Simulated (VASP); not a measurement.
# Mg9O8 (a cell with a defect) in VASP: relaxation of the atoms with PBE

Aim: the relaxation of the atoms of Mg9O8 (a cell with a defect) with PBE.

All numbers are computed with VASP 6.6.1; they aren't measurements. Logs are shortened: lines on timing, memory, paths and dates and some standing lists are left out, and cuts for length are marked.

### 1 The cell of the first run

The cell holds a defect, 17 atoms: a = 5.917 Å, b = 5.917 Å, c = 5.917 Å, α = 60.00°, β = 60.00°, γ = 60.00°.

### 2 Relaxation of the atoms, PBE

INCAR

```
  PREC = Accurate
  ENCUT = 520
  EDIFF = 1E-6
  ISMEAR = -1
  SIGMA = 0.05
  LREAL = Auto
  LASPH = T
  NELM = 100
  ALGO = Normal
  ISIF = 2
  LWAVE = F
  LCHARG = F
  GGA = PE
  IBRION = 2
  NSW = 45
  EDIFFG = -0.08
```

KPOINTS

```
regular mesh
0
Gamma
  2 2 2
```

POSCAR

```
Mg9O8
1.0
    0.0000000000      4.1842000000      4.1842000000
    4.1842000000      0.0000000000      4.1842000000
    4.1842000000      4.1842000000      0.0000000000
Mg O
9 8
Direct
    0.0000000000      0.0000000000      0.0000000000
    0.0000000000      0.0000000000      0.5000000000
    0.0000000000      0.5000000000      0.0000000000
    0.0000000000      0.5000000000      0.5000000000
    0.5000000000      0.0000000000      0.0000000000
    0.5000000000      0.0000000000      0.5000000000
    0.5000000000      0.5000000000      0.0000000000
    0.5000000000      0.5000000000      0.5000000000
    0.3775610000      0.8736746000      0.8712491000
    0.2500000000      0.2500000000      0.2500000000
    0.2500000000      0.2500000000      0.7500000000
    0.2500000000      0.7500000000      0.2500000000
    0.2500000000      0.7500000000      0.7500000000
    0.7500000000      0.2500000000      0.2500000000
    0.7500000000      0.2500000000      0.7500000000
    0.7500000000      0.7500000000      0.2500000000
    0.7500000000      0.7500000000      0.7500000000
```

Potentials or basis: VASP PAW PBE potentials, release 64 (Mg, O).

Run with:

```bash
cat potpaw_PBE.64/Mg/POTCAR potpaw_PBE.64/O/POTCAR > POTCAR
mpirun -np 1 vasp_std > vasp.out
```

OUTCAR:

```text
PREC = Accurate
   ENCUT = 520
   EDIFF = 1E-6
   ISMEAR = -1
   LREAL = Auto
   LASPH = T
   NELM = 100
   ISIF = 2
   GGA = PE
   IBRION = 2
   NSW = 45
   EDIFFG = -0.08

 ion  position               nearest neighbor table
   1  0.000  0.000  0.000-   9 1.82  11 2.09  12 2.09  13 2.09  14 2.09  15 2.09  16 2.09   3 2.96
                             5 2.96   2 2.96   2 2.96   4 2.96   6 2.96   3 2.96   4 2.96   7 2.96
   2  0.000  0.000  0.500-  10 2.09  12 2.09  13 2.09  14 2.09  15 2.09  17 2.09   1 2.96   4 2.96
                             6 2.96   1 2.96   3 2.96   5 2.96   3 2.96   4 2.96   8 2.96   5 2.96
   3  0.000  0.500  0.000-  10 2.09  11 2.09  13 2.09  14 2.09  16 2.09  17 2.09   1 2.96   4 2.96
                             7 2.96   2 2.96   4 2.96   8 2.96   1 2.96   2 2.96   5 2.96   5 2.96
   4  0.000  0.500  0.500-  10 2.09  11 2.09  12 2.09  15 2.09  16 2.09  17 2.09   2 2.96   3 2.96
                             8 2.96   1 2.96   3 2.96   7 2.96   1 2.96   2 2.96   6 2.96   6 2.96
   5  0.500  0.000  0.000-   9 1.82  10 2.09  11 2.09  12 2.09  15 2.09  16 2.09  17 2.09   6 2.96
                             7 2.96   1 2.96   2 2.96   6 2.96   8 2.96   3 2.96   7 2.96   8 2.96
   6  0.500  0.000  0.500-   9 1.79  10 2.09  11 2.09  13 2.09  14 2.09  16 2.09  17 2.09   5 2.96
                             8 2.96   2 2.96   1 2.96   5 2.96   7 2.96   4 2.96   7 2.96   8 2.96
   7  0.500  0.500  0.000-   9 1.81  10 2.09  12 2.09  13 2.09  14 2.09  15 2.09  17 2.09   5 2.96
                             8 2.96   3 2.96   4 2.96   6 2.96   8 2.96   1 2.96   5 2.96   6 2.96
   8  0.500  0.500  0.500-  11 2.09  12 2.09  13 2.09  14 2.09  15 2.09  16 2.09   4 2.96   6 2.96
                             7 2.96   3 2.96   5 2.96   7 2.96   2 2.96   5 2.96   6 2.96   2 2.96
   9  0.378  0.874  0.871-   6 1.79  17 1.80  13 1.80   7 1.81  11 1.82   5 1.82   1 1.82  12 1.83
                             4 3.45   8 3.45   2 3.46   2 3.46   3 3.47   3 3.47   8 3.47   4 3.47
  10  0.250  0.250  0.250-   2 2.09   3 2.09   4 2.09   5 2.09   6 2.09   7 2.09
  11  0.250  0.250  0.750-   9 1.82   3 2.09   4 2.09   5 2.09   6 2.09   8 2.09   1 2.09
  12  0.250  0.750  0.250-   9 1.83   2 2.09   4 2.09   5 2.09   7 2.09   8 2.09   1 2.09
  13  0.250  0.750  0.750-   9 1.80   2 2.09   3 2.09   6 2.09   7 2.09   8 2.09   1 2.09
  14  0.750  0.250  0.250-   1 2.09   2 2.09   3 2.09   6 2.09   7 2.09   8 2.09
  15  0.750  0.250  0.750-   1 2.09   2 2.09   4 2.09   5 2.09   7 2.09   8 2.09
  16  0.750  0.750  0.250-   1 2.09   3 2.09   4 2.09   5 2.09   6 2.09   8 2.09
  17  0.750  0.750  0.750-   9 1.80   3 2.09   4 2.09   5 2.09   6 2.09   7 2.09   2 2.09

 -----------------------------------------------------------------------------
|                                                                             |
|           W    W    AA    RRRRR   N    N  II  N    N   GGGG   !!!           |
|           W    W   A  A   R    R  NN   N  II  NN   N  G    G  !!!           |
|           W    W  A    A  R    R  N N  N  II  N N  N  G       !!!           |
|           W WW W  AAAAAA  RRRRR   N  N N  II  N  N N  G  GGG   !            |
|           WW  WW  A    A  R   R   N   NN  II  N   NN  G    G                |
|           W    W  A    A  R    R  N    N  II  N    N   GGGG   !!!           |
|                                                                             |
|     The distance between some ions is very small. Please check the          |
|     nearest-neighbor list in the OUTCAR file.                               |
|     I HOPE YOU KNOW WHAT YOU ARE DOING!                                     |
|                                                                             |
 -----------------------------------------------------------------------------

  LATTYP: Found a face centered cubic cell.
 ALAT       =     8.3684000000

  Lattice vectors:

 A1 = (   0.0000000000,   4.1842000000,   4.1842000000)
 A2 = (   4.1842000000,   0.0000000000,   4.1842000000)
 A3 = (   4.1842000000,   4.1842000000,   0.0000000000)

Analysis of symmetry for initial positions (statically):
=====================================================================
 Subroutine PRICEL returns:
 Original cell was already a primitive cell.

 Routine SETGRP: Setting up the symmetry group for a
 face centered cubic supercell.

 Subroutine GETGRP returns: Found  1 space group operations
 (whereof  1 operations were pure point group operations)
 out of a pool of 48 trial point group operations.

The static configuration has the point symmetry C_1 .

Analysis of symmetry for dynamics (positions and initial velocities):
=====================================================================
 Subroutine PRICEL returns:
 Original cell was already a primitive cell.

 Routine SETGRP: Setting up the symmetry group for a
 face centered cubic supercell.

 Subroutine GETGRP returns: Found  1 space group operations
 (whereof  1 operations were pure point group operations)
 out of a pool of 48 trial point group operations.

The dynamic configuration has the point symmetry C_1 .

 Subroutine INISYM returns: Found  1 space group operations
 (whereof  1 operations are pure point group operations),
 and found     1 'primitive' translations

[... 60 lines left out ...]

 Generating k-lattice:

  Cartesian coordinates                     Fractional coordinates (reciprocal lattice)
    -0.059748578  0.059748578  0.059748578     0.500000000  0.000000000  0.000000000
     0.059748578 -0.059748578  0.059748578     0.000000000  0.500000000  0.000000000
     0.059748578  0.059748578 -0.059748578     0.000000000  0.000000000  0.500000000

  Length of vectors
     0.103487573  0.103487573  0.103487573

  Shift w.r.t. Gamma in fractional coordinates (k-lattice)
     0.000000000  0.000000000  0.000000000

 Subroutine IBZKPT returns following result:
 ===========================================

 Found      8 irreducible k-points:

 Following reciprocal coordinates:
            Coordinates               Weight
  0.000000  0.000000  0.000000      1.000000
  0.500000  0.000000  0.000000      1.000000
  0.000000  0.500000  0.000000      1.000000
  0.000000  0.000000  0.500000      1.000000
  0.500000  0.500000  0.500000      1.000000
  0.500000  0.500000  0.000000      1.000000
  0.000000  0.500000  0.500000      1.000000
  0.500000  0.000000  0.500000      1.000000
   k-points           NKPTS =      8   k-points in BZ     NKDIM =      8   number of bands    NBANDS=     42
   number of dos      NEDOS =    301   number of ions     NIONS =     17
   total plane-waves  NPLWV = 110592
   dimension x,y,z NGX =    48 NGY =   48 NGZ =   48
   dimension x,y,z NGXF=    96 NGYF=   96 NGZF=   96
   ions per type =               9   8
   NGX,Y,Z   is equivalent  to a cutoff of  13.49, 13.49, 13.49 a.u.
   NGXF,Y,Z  is equivalent  to a cutoff of  26.97, 26.97, 26.97 a.u.
 SYSTEM =  unknown system
   PREC   = accura    normal or accurate (medium, high low for compatibility)
   ISTART =      0    job   : 0-new  1-cont  2-samecut
   ICHARG =      2    charge: 1-file 2-atom 10-const
   ISPIN  =      1    spin polarized calculation?
   LNONCOLLINEAR =      F non collinear calculations
   LSORBIT =      F    spin-orbit coupling
   LASPH  =      T    aspherical Exc in radial PAW
   ENCUT  =  520.0 eV  38.22 Ry    6.18 a.u.  11.00 11.00 11.00*2*pi/ulx,y,z
   NELM   =    100;   NELMIN=  2; NELMDL= -5     # of ELM steps
   EDIFF  = 0.1E-05   stopping-criterion for ELM
   LREAL  =      T    real-space projection
   EDIFFG = -.8E-01   stopping-criterion for IOM
   NSW    =     45    number of steps for IOM
   IBRION =      2    ionic relax: 0-MD 1-quasi-New 2-CG
   NFREE  =      1    steps in history (QN), initial steepest desc. (CG)
   ISIF   =      2    stress and relaxation
   ISYM   =      2    0-nonsym 1-usesym 2-fastsym
   POTIM  = 0.5000    time-step for ionic-motion
   TEBEG  =    0.0;   TEEND  =   0.0 temperature during run
   PSTRESS=    0.0 pullay stress
   NELECT =      66.0000    total number of electrons
   NUPDOWN=      -1.0000    fix difference up-down
   EMIN   =  10.00;   EMAX   =-10.00  energy-range for DOS
   EFERMI =   0.00;   METHOD = LEGACY
   ISMEAR =    -1;   SIGMA  =   0.05  broadening in eV -4-tet -1-fermi 0-gaus
   EFERMI_NEDOS =   21; number of points for ismear=-14 and -15
   IALGO  =     38    algorithm
   IMIX   =      4    mixing-type and parameters
     AMIX     =   0.40;   BMIX     =  1.00
     AMIX_MAG =   1.60;   BMIX_MAG =  1.00
  volume/ion in A,a.u.               =       8.62        58.16
  Fermi-wavevector in a.u.,A,eV,Ry     =   1.254971  2.371551 21.428528  1.574952
  Thomas-Fermi vector in A             =   2.388750
   LORBIT       =      0    0 simple, 1 ext, 2 COOP (PROOUT), +10 PAW based schemes
   GGA     = PE    functional components
   LHFCALC =     F    Hartree Fock is set to
   AEXX    =    0.0000 exact exchange contribution
   IVDW    =     0    specifies the selected vdW correction
   LEPSILON=     F    determine dielectric tensor
   LRPA    =     F    only Hartree local field effects (RPA)
 conjugate gradient relaxation of ions
 non-spin polarized calculation
  energy-cutoff  :      520.00
  volume of cell :      146.51
 maximum number of plane-waves:      3984
 NGX is ok and might be reduce to    48

--------------------------------------- Ionic step        1  -------------------------------------------

 number of electron      66.0000023 magnetization

 Free energy of the ion-electron system (eV)
  ---------------------------------------------------
  ext. energy  EPLUGINS =         0.00000000
  ---------------------------------------------------
  free energy    TOTEN  =       -74.80436549 eV

  energy without entropy =      -74.77311574  energy(sigma->0) =      -74.78874062

------------------------ aborting loop because EDIFF is reached ----------------------------------------

  FORCE on cell =-STRESS in cart. coord.  units (eV):
  Direction    XX          YY          ZZ          XY          YZ          ZX
  --------------------------------------------------------------------------------------
  -------------------------------------------------------------------------------------
  Total       47.8787560     47.9150271     47.9149797      0.0687440     -0.2555035     -0.0668342
  in kB      523.5837257    523.9803724    523.9798543      0.7517579     -2.7940881     -0.7308730
  external PRESSURE =     523.8479841 kB  Pullay stress =       0.0000000 kB
[... 395 lines left out ...]
--------------------------------------- Ionic step        9  -------------------------------------------

 number of electron      66.0000004 magnetization

 Free energy of the ion-electron system (eV)
  ---------------------------------------------------
  ext. energy  EPLUGINS =         0.00000000
  ---------------------------------------------------
  free energy    TOTEN  =       -80.94717913 eV

  energy without entropy =      -80.90518672  energy(sigma->0) =      -80.92618292

 E-fermi :  10.5845     XC(G=0): -11.5375

 val. band max:       10.5819361363   @ k =   0.5000   0.0000   0.0000
 cond. band min:      10.9044516664   @ k =   0.0000   0.5000   0.5000
 fundamental gap:      0.3225155301
 Fermi energy:        10.5844881118

 k-point     1 :       0.0000    0.0000    0.0000
  band No.  band energies     occupation
      1     -13.6585      2.00000
      2     -12.3253      2.00000
      3     -12.3211      2.00000
      4     -12.3174      2.00000
      5     -12.3149      2.00000
      6     -11.9934      2.00000
[... 393 lines left out ...]
  FREE ENERGIE OF THE ION-ELECTRON SYSTEM (eV)
  ---------------------------------------------------
  free  energy   TOTEN  =       -80.9471791284 eV

  energy  without entropy=      -80.9051867158  energy(sigma->0) =      -80.92618292

 reached required accuracy - stopping structural energy minimisation
```

It took 16 min on 1 thread of Intel Xeon (Emerald Rapids), shared host; peak memory 0.34 GiB.

Results:

| Quantity | Value |
| --- | --- |
| Free energy | -80.9472 eV |
| Energy gained by relaxing | 361.3 meV/atom |
| Ionic steps | 9 |
| Pressure after relaxing | 48.1 GPa |
| Largest force after relaxing | 0.070 eV/Å |
| Band gap on the k mesh | zero (bands 33 and 34 overlap by 0.40 eV) |

Forces in eV/Å, atoms in the order of the input:
```
Mg  -0.040  0.040  0.041
Mg   0.005 -0.010  0.010
Mg   0.006  0.010 -0.010
Mg  -0.010 -0.006 -0.005
Mg  -0.040 -0.041 -0.040
Mg   0.026  0.025 -0.025
Mg   0.028 -0.028  0.028
Mg  -0.010  0.005  0.006
Mg   0.045  0.010 -0.010
O   -0.006  0.011  0.010
O   -0.016  0.025 -0.025
O   -0.029 -0.033  0.033
O    0.016  0.010  0.006
O   -0.005 -0.010 -0.011
O    0.004 -0.001  0.001
O    0.009 -0.002  0.002
O    0.015 -0.006 -0.010
```

The path:
```tsv
step	energy change (eV)	largest force (eV/Å)	pressure (GPa)
1	0.0000	10.6945	52.38
2	-1.8753	10.1379	60.42
3	-5.8022	1.1067	50.90
4	-6.0419	0.6276	49.18
5	-6.0792	0.6256	48.47
6	-6.1268	0.3969	48.16
7	-6.1268	0.4040	48.15
8	-6.1423	0.1332	48.12
9	-6.1428	0.0700	48.11
```

Final structure:
```
Mg O
1.0
     0.00000    4.18420    4.18420
     4.18420    0.00000    4.18420
     4.18420    4.18420    0.00000
Mg O
9 8
Direct
  0.93505 0.02164 0.02162
  0.99928 0.00213 0.49930
  0.99929 0.49930 0.00211
  0.99924 0.49928 0.49929
  0.52169 0.02164 0.02163
  0.52221 0.02218 0.43340
  0.52198 0.43409 0.02194
  0.50219 0.49928 0.49929
  0.37611 0.87443 0.87336
  0.22618 0.25790 0.25769
  0.24655 0.25962 0.74728
  0.24686 0.74728 0.25899
  0.24600 0.74649 0.74680
  0.75823 0.25789 0.25769
  0.75792 0.25757 0.72658
  0.75804 0.72644 0.25747
  0.76072 0.74648 0.74679
```

Levels at points of the mesh, in eV from the Fermi level:
```csv
k point,band 32,band 33,band 34,band 35,band 36,band 37
"(0.00, 0.00, 0.00)",-6.88,-2.33,-0.07,0.79,0.79,0.79
"(0.50, 0.00, 0.00)",-7.11,-0.28,0.00,1.34,1.83,1.86
"(0.00, 0.50, 0.00)",-7.12,-0.27,-0.01,1.34,1.82,1.86
"(0.00, 0.00, 0.50)",-7.12,-0.27,-0.02,1.34,1.83,1.86
"(0.50, 0.50, 0.50)",-7.11,-0.28,0.00,1.34,1.83,1.86
"(0.50, 0.50, 0.00)",-7.30,0.32,0.69,1.60,2.04,2.05
"(0.00, 0.50, 0.50)",-7.30,0.32,0.69,1.60,2.03,2.07
"(0.50, 0.00, 0.50)",-7.30,0.32,0.69,1.60,2.04,2.05
```

Caveat: the k points lie up to 0.65 Å⁻¹ apart; the relaxation stopped at a loose force limit of 0.08 eV/Å, so its end isn't a converged minimum.

The gap in the log of VASP goes by the Fermi energy; the results here count the filled bands.